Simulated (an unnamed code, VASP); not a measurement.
Two plane-wave programs on Eu

File POSCAR:

```
Eu
1.0
   -2.2274745855      2.2274745855      2.2274745855
    2.2274745855     -2.2274745855      2.2274745855
    2.2274745855      2.2274745855     -2.2274745855
Eu
1
Direct
    0.0000000000      0.0000000000      0.0000000000
```

File INCAR.step1:

```
SYSTEM = Eu
PREC = Accurate
ENCUT = 520
ISMEAR = -1
SIGMA = 0.05
LREAL = .FALSE.
LASPH = .TRUE.
NELM = 150
ISPIN = 2
MAGMOM = 7.31
LMAXMIX = 6
NBANDS = 18
GGA = PE
ALGO = Normal
EDIFF = 1E-4
LWAVE = .TRUE.
LCHARG = .FALSE.
```

File INCAR.step2:

```
SYSTEM = Eu
PREC = Accurate
ENCUT = 520
EDIFF = 1E-7
ISMEAR = -1
SIGMA = 0.05
LREAL = .FALSE.
LASPH = .TRUE.
NELM = 150
ALGO = Normal
ISIF = 2
LWAVE = .FALSE.
LCHARG = .FALSE.
ISPIN = 2
MAGMOM = 7.31
LORBIT = 11
LMAXMIX = 6
METAGGA = R2SCAN
LMIXTAU = .TRUE.
NBANDS = 18
ISTART = 1
```

KPOINTS

```
Automatic mesh
0
G
  13 13 13
  0 0 0
```

Input for the unnamed code:

```yaml
crystal:
  lattice:
    - [-2.2274745855, 2.2274745855, 2.2274745855]
    - [2.2274745855, -2.2274745855, 2.2274745855]
    - [2.2274745855, 2.2274745855, -2.2274745855]
  atoms:
    - { symbol: Eu, position: [0.0, 0.0, 0.0], spin: 7.31 }
hamiltonian:
  xc: r2scan
  pseudopotentials:
    kind: paw
    paw:
      Eu: "pseudopotentials/Eu.paw"
basis:
  ecutwfc: 500
  fft_grid_basis: typed
kpoints:
  mp_grid: { grid: [13, 13, 13], shift: [0, 0, 0] }
magnetization:
  spin_polarized: true
scf:
  occupations: { method: fermi_dirac, width: 0.05 }
  lower_state_search: "off"
output:
  stress: true
  write_density: true
  write_potential: true
  elf: true
  volumetric_format: npy
```

Alike in both runs: task single point; functional r2SCAN; k mesh 13 × 13 × 13; occupations fermi-dirac, width 0.05 eV; collinear spin.

|  | VASP | unnamed code |
| --- | --- | --- |
| version | VASP 6.6.1 | unnamed code |
| potentials or method | VASP PAW PBE potentials, release 64 (Eu) | plane waves (500 eV) with PAW, scalar-relativistic |
| plane-wave cutoff (eV) | 520 | 500 |
| valence electrons in the cell | 17 | 17 |

The unnamed code gave:

* pressure (GPa): -0.1
* net moment per atom (μB): 7.86
* size of the moment on the site where the two differ most (μB): 7.31

Question: Estimate VASP's values.

Answer: Pressure (GPa): -0.5; net moment per atom (μB): 7.84; size of the moment on the site where the two differ most (μB): 6.72.

VASP's potentials were made for PBE, not for r2SCAN. Site moments also hang on the region over which each program counts them. The unnamed code's warnings: stability check not made.

Neither program's run includes spin-orbit coupling.

How long it took:

- unnamed code: 19 s of wall time on 2 threads of an Arm Neoverse V2, started by `dft run input.yaml --threads 2 --pin off --max-ram 5120MiB --backend cpu --events-out ev --progress --plain --runs-dir out`.

Each run was timed once on a shared host, so it is rough. A time includes anything else that the run computed. The unnamed code was a development build.
